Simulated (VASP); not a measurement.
# In3Se (P1) in VASP: single point with PBE

Aim: the single point of In3Se with PBE.

Everything below comes from runs of VASP 6.6.1. Logs are shortened: lines on timing, memory, paths and dates and some standing lists are left out, and cuts for length are marked.

## 1. The cell of the first run

The typed cell holds 8 atoms: a = 4.122 Å, b = 6.669 Å, c = 8.265 Å, α = 86.20°, β = 89.99°, γ = 89.96°.

## 2. Single point, PBE

The input, INCAR:

```
SYSTEM = In3Se
PREC = Accurate ; ENCUT = 520
EDIFF = 1E-7 ; ISMEAR = 0
SIGMA = 0.2 ; LREAL = .FALSE.
LASPH = .TRUE. ; NELM = 80
ALGO = Normal ; ISIF = 2
LWAVE = .FALSE. ; LCHARG = .TRUE.
GGA = PE ; LELF = .TRUE.
LVHAR = .TRUE. ; NBANDS = 55
```

The input, KPOINTS:

```
regular mesh
0
G
  6 4 4
  0 0 0
```

The input, POSCAR:

```
In3Se
1.0
    2.0588669874     -3.5707371428     -0.0000500929
   -5.7713643649     -3.3333987551     -0.2252125710
   -0.2315813192     -0.1358949688     -8.2606278533
In Se
6 2
Direct
   -0.0001484061     -0.0591482389      0.5066987756
    0.5001409714      0.5596762350      0.4933270802
    0.5000518928      0.8865301139      0.8054266597
    0.0003264012      0.3296558056      0.7479872255
   -0.0000494793      0.6132755851      0.1947311630
    0.4996595548      0.1705090091      0.2518465786
   -0.0001210008      0.0069980817      0.0355220603
    0.5001400659      0.4925034085     -0.0355395430
```

Potentials or basis: VASP PAW PBE potentials, release 64 (In_d, Se).

Started as:

```bash
> cat potpaw_PBE.64/In_d/POTCAR potpaw_PBE.64/Se/POTCAR > POTCAR
> mpirun -np 1 vasp_std > vasp.out
```

OUTCAR:

```text
SYSTEM = In3Se
   PREC = Accurate
   ENCUT = 520
   EDIFF = 1E-7
   ISMEAR = 0
   LREAL = .FALSE.
   LASPH = .TRUE.
   NELM = 80
   ISIF = 2
   GGA = PE

 ion  position               nearest neighbor table
   1  1.000  0.941  0.507-   3 3.22   3 3.22   6 3.26   6 3.26   2 3.28   2 3.28   4 3.37   5 3.49

   2  0.500  0.560  0.493-   5 3.22   5 3.22   4 3.26   4 3.26   1 3.28   1 3.28   6 3.38   3 3.49

   3  0.500  0.887  0.805-   8 2.86   7 2.95   7 2.95   1 3.22   1 3.22   2 3.49   4 3.61   4 3.61

   4  0.000  0.330  0.748-   8 2.98   8 2.98   7 3.10   2 3.26   2 3.26   1 3.37   3 3.61   3 3.61

   5  1.000  0.613  0.195-   7 2.86   8 2.95   8 2.95   2 3.22   2 3.22   1 3.49   6 3.60   6 3.61

   6  0.500  0.171  0.252-   7 2.98   7 2.98   8 3.09   1 3.26   1 3.26   2 3.38   5 3.60   5 3.61

   7  1.000  0.007  0.036-   5 2.86   3 2.95   3 2.95   6 2.98   6 2.98   4 3.10
   8  0.500  0.493  0.964-   3 2.86   5 2.95   5 2.95   4 2.98   4 2.98   6 3.09

  LATTYP: Found a triclinic cell.
 ALAT       =     6.6686516325
 B/A-ratio  =     1.2393795735
 C/A-ratio  =     0.6180834537
 COS(alpha) =     0.0002601934
 COS(beta)  =     0.0007360083
 COS(gamma) =     0.0662222731

  Lattice vectors:

 A1 = (  -5.7713643649,  -3.3333987551,  -0.2252125710)
 A2 = (  -0.2315813192,  -0.1358949688,  -8.2606278533)
 A3 = (   2.0588669874,  -3.5707371428,  -0.0000500929)

Analysis of symmetry for initial positions (statically):
=====================================================================
 Subroutine PRICEL returns:
 Original cell was already a primitive cell.

 Routine SETGRP: Setting up the symmetry group for a
 triclinic supercell.

 Subroutine GETGRP returns: Found  1 space group operations
 (whereof  1 operations were pure point group operations)
 out of a pool of  2 trial point group operations.

The static configuration has the point symmetry C_1 .

Analysis of symmetry for dynamics (positions and initial velocities):
=====================================================================
 Subroutine PRICEL returns:
 Original cell was already a primitive cell.

 Routine SETGRP: Setting up the symmetry group for a
 triclinic supercell.

 Subroutine GETGRP returns: Found  1 space group operations
 (whereof  1 operations were pure point group operations)
 out of a pool of  2 trial point group operations.

The dynamic configuration has the point symmetry C_1 .

 Subroutine INISYM returns: Found  1 space group operations
 (whereof  1 operations are pure point group operations),
 and found     1 'primitive' translations

----------------------------------------------------------------------------------------

                                     Primitive cell

  volume of cell :     226.6789

  direct lattice vectors                    reciprocal lattice vectors
     2.058866987 -3.570737143 -0.000050093     0.121340647 -0.210089883  0.000054467
    -5.771364365 -3.333398755 -0.225212571    -0.130124715 -0.075029249  0.004882262
    -0.231581319 -0.135894969 -8.260627853     0.003546903  0.002046824 -0.121189281

  length of vectors
     4.121783233  6.668651632  8.264990616     0.242613509  0.150285282  0.121258451

  position of ions in fractional coordinates (direct lattice)
     0.999851594  0.940851761  0.506698776
     0.500140971  0.559676235  0.493327080
     0.500051893  0.886530114  0.805426660
     0.000326401  0.329655806  0.747987225
     0.999950521  0.613275585  0.194731163
     0.499659555  0.170509009  0.251846579
     0.999878999  0.006998082  0.035522060
     0.500140066  0.492503408  0.964460457

  ion indices of the primitive-cell ions
   primitive index   ion index
                 1           1
                 2           2
                 3           3
                 4           4
                 5           5
                 6           6
                 7           7
                 8           8

----------------------------------------------------------------------------------------

 KPOINTS: regular mesh

Automatic generation of k-mesh.
 Grid dimensions read from file:
 generate k-points for:    6    4    4

 Generating k-lattice:

  Cartesian coordinates                     Fractional coordinates (reciprocal lattice)
     0.020223441 -0.035014981  0.000009078     0.166666667 -0.000000000 -0.000000000
    -0.032531179 -0.018757312  0.001220566     0.000000000  0.250000000  0.000000000
     0.000886726  0.000511706 -0.030297320    -0.000000000  0.000000000  0.250000000

  Length of vectors
     0.040435585  0.037571321  0.030314613

  Shift w.r.t. Gamma in fractional coordinates (k-lattice)
     0.000000000  0.000000000  0.000000000

 Subroutine IBZKPT returns following result:
 ===========================================

 Found     52 irreducible k-points:

 Following reciprocal coordinates:
            Coordinates               Weight
  0.000000  0.000000  0.000000      1.000000
  0.166667 -0.000000  0.000000      2.000000
  0.333333 -0.000000 -0.000000      2.000000
  0.500000 -0.000000 -0.000000      1.000000
 -0.000000  0.250000  0.000000      2.000000
  0.166667  0.250000  0.000000      2.000000
[... 16 lines left out ...]
  0.333333  0.250000  0.250000      2.000000
  0.500000  0.250000  0.250000      2.000000
 [... further k-points ...]
   k-points           NKPTS =     52   k-points in BZ     NKDIM =     52   number of bands    NBANDS=     55
   number of dos      NEDOS =    301   number of ions     NIONS =      8
   total plane-waves  NPLWV = 102400
   dimension x,y,z NGX =    32 NGY =   50 NGZ =   64
   dimension x,y,z NGXF=    64 NGYF=  100 NGZF=  128
   ions per type =               6   2
   NGX,Y,Z   is equivalent  to a cutoff of  12.91, 12.46, 12.87 a.u.
   NGXF,Y,Z  is equivalent  to a cutoff of  25.81, 24.93, 25.75 a.u.
 SYSTEM =  In3Se
   PREC   = accura    normal or accurate (medium, high low for compatibility)
   ISTART =      0    job   : 0-new  1-cont  2-samecut
   ICHARG =      2    charge: 1-file 2-atom 10-const
   ISPIN  =      1    spin polarized calculation?
   LNONCOLLINEAR =      F non collinear calculations
   LSORBIT =      F    spin-orbit coupling
   LASPH  =      T    aspherical Exc in radial PAW
   ENCUT  =  520.0 eV  38.22 Ry    6.18 a.u.   7.66 12.40 15.37*2*pi/ulx,y,z
   NELM   =     80;   NELMIN=  2; NELMDL= -5     # of ELM steps
   EDIFF  = 0.1E-06   stopping-criterion for ELM
   LREAL  =      F    real-space projection
   EDIFFG = 0.1E-05   stopping-criterion for IOM
   NSW    =      0    number of steps for IOM
   IBRION =     -1    ionic relax: 0-MD 1-quasi-New 2-CG
   NFREE  =      0    steps in history (QN), initial steepest desc. (CG)
   ISIF   =      2    stress and relaxation
   ISYM   =      2    0-nonsym 1-usesym 2-fastsym
   POTIM  = 0.5000    time-step for ionic-motion
   TEBEG  =    0.0;   TEEND  =   0.0 temperature during run
   PSTRESS=    0.0 pullay stress
   NELECT =      90.0000    total number of electrons
   NUPDOWN=      -1.0000    fix difference up-down
   EMIN   =  10.00;   EMAX   =-10.00  energy-range for DOS
   EFERMI =   0.00;   METHOD = LEGACY
   ISMEAR =     0;   SIGMA  =   0.20  broadening in eV -4-tet -1-fermi 0-gaus
   EFERMI_NEDOS =   21; number of points for ismear=-14 and -15
   IALGO  =     38    algorithm
   IMIX   =      4    mixing-type and parameters
     AMIX     =   0.40;   BMIX     =  1.00
     AMIX_MAG =   1.60;   BMIX_MAG =  1.00
  volume/ion in A,a.u.               =      28.33       191.21
  Fermi-wavevector in a.u.,A,eV,Ry     =   1.203239  2.273792 19.698306  1.447785
  Thomas-Fermi vector in A             =   2.338998
   LORBIT       =      0    0 simple, 1 ext, 2 COOP (PROOUT), +10 PAW based schemes
   GGA     = PE    functional components
   LHFCALC =     F    Hartree Fock is set to
   AEXX    =    0.0000 exact exchange contribution
   IVDW    =     0    specifies the selected vdW correction
   LEPSILON=     F    determine dielectric tensor
   LRPA    =     F    only Hartree local field effects (RPA)
 non-spin polarized calculation
 Gauss-broadening in eV      SIGMA  =   0.20
  energy-cutoff  :      520.00
  volume of cell :      226.68
 maximum number of plane-waves:      6129
 NGX is ok and might be reduce to    32
   NGX = 15   NGY = 25   NGZ = 31

 number of electron      89.9999979 magnetization

 Free energy of the ion-electron system (eV)
  ---------------------------------------------------
  ext. energy  EPLUGINS =         0.00000000
  ---------------------------------------------------
  free energy    TOTEN  =       -23.84445674 eV

  energy without entropy =      -23.78630339  energy(sigma->0) =      -23.81538007

 E-fermi :   5.7884     XC(G=0):  -9.5565

 val. band max:        5.7778554122   @ k =  -0.0000  -0.2500   0.2500
 cond. band min:       5.8161459145   @ k =   0.3333   0.2500   0.0000
 fundamental gap:      0.0382905023
 Fermi energy:         5.7884159471

 k-point     1 :       0.0000    0.0000    0.0000
  band No.  band energies     occupation
      1      -9.0671      2.00000
      2      -8.9935      2.00000
      3      -8.9881      2.00000
      4      -8.9568      2.00000
      5      -8.9335      2.00000
      6      -8.9223      2.00000
[... 47 lines left out ...]
     54       9.8571      0.00000
     55      10.1074      0.00000

 k-point     2 :       0.1667   -0.0000    0.0000
  band No.  band energies     occupation
      1      -9.0725      2.00000
      2      -8.9956      2.00000
      3      -8.9705      2.00000
      4      -8.9345      2.00000
      5      -8.9236      2.00000
      6      -8.9169      2.00000
[... 47 lines left out ...]
     54      10.0124      0.00000
     55      10.0726      0.00000
[... 1216 lines left out ...]
     54       9.5547      0.00000
     55       9.9325      0.00000

 k-point    24 :       0.5000    0.2500    0.2500
  band No.  band energies     occupation
      1      -9.0651      2.00000
      2      -9.0649      2.00000
      3      -8.9537      2.00000
      4      -8.9535      2.00000
      5      -8.9196      2.00000
      6      -8.9194      2.00000
[... 47 lines left out ...]
     54       9.1497      0.00000
     55      10.0278      0.00000

 [... further k-points ...]

------------------------ aborting loop because EDIFF is reached ----------------------------------------

  FORCE on cell =-STRESS in cart. coord.  units (eV):
  Direction    XX          YY          ZZ          XY          YZ          ZX
  --------------------------------------------------------------------------------------
  -------------------------------------------------------------------------------------
  Total       -0.0259746     -0.0503329     -0.0043423      0.0065385      0.0005544      0.0080534
  in kB       -0.1835897     -0.3557551     -0.0306914      0.0462142      0.0039188      0.0569216
  external PRESSURE =      -0.1900121 kB  Pullay stress =       0.0000000 kB

 VOLUME and BASIS-vectors are now :
 -----------------------------------------------------------------------------
  energy-cutoff  :      520.00
  volume of cell :      226.68
      direct lattice vectors                 reciprocal lattice vectors
     2.058866987 -3.570737143 -0.000050093     0.121340647 -0.210089883  0.000054467
    -5.771364365 -3.333398755 -0.225212571    -0.130124715 -0.075029249  0.004882262
    -0.231581319 -0.135894969 -8.260627853     0.003546903  0.002046824 -0.121189281

 POSITION                                       TOTAL-FORCE (eV/Angst)
 -----------------------------------------------------------------------------------
     -3.48878     -6.77530     -4.39759         0.000632      0.000396     -0.001017
     -2.31462     -3.71854     -4.20126        -0.000346     -0.000205      0.000385
     -4.27347     -4.85017     -6.85301        -0.002638     -0.001524      0.006545
     -2.07511     -1.20169     -6.25309         0.000863      0.000474      0.004730
     -1.52577     -5.64132     -1.74677         0.003390      0.001952     -0.005533
     -0.01366     -2.38675     -2.11884        -0.000260     -0.000258     -0.004826
      2.01000     -3.59846     -0.29506        -0.002876     -0.001766      0.001012
     -2.03605     -3.55864     -8.07799         0.001236      0.000930     -0.001295
 -----------------------------------------------------------------------------------
    total drift:                                0.000370      0.000214     -0.000074

  FREE ENERGIE OF THE ION-ELECTRON SYSTEM (eV)
  ---------------------------------------------------
  free  energy   TOTEN  =       -23.8444567438 eV

  energy  without entropy=      -23.7863033940  energy(sigma->0) =      -23.81538007
```

Run time: 11 min. Hardware: 1 thread of Intel Xeon Platinum 8175M at 2.50GHz (Skylake/Cascade Lake), shared host; peak memory 0.61 GiB.

What came out:

```yaml
Free_energy: -23.8445 eV
Pressure: 0.0 GPa
Largest_force: 0.007 eV/Å
Band_gap_on_the_k_mesh: zero (bands 45 and 46 overlap by 2.03 eV)
```

Forces in eV/Å, atoms in the order of the input:
```
In   0.001  0.000 -0.001
In   0.000  0.000  0.000
In  -0.003 -0.002  0.007
In   0.001  0.000  0.005
In   0.003  0.002 -0.006
In   0.000  0.000 -0.005
Se  -0.003 -0.002  0.001
Se   0.001  0.001 -0.001
```

Caveat: spin-orbit coupling is left out, which moves the levels of the heavy elements.

The gap in the log of VASP goes by the Fermi energy; the results here count the filled bands.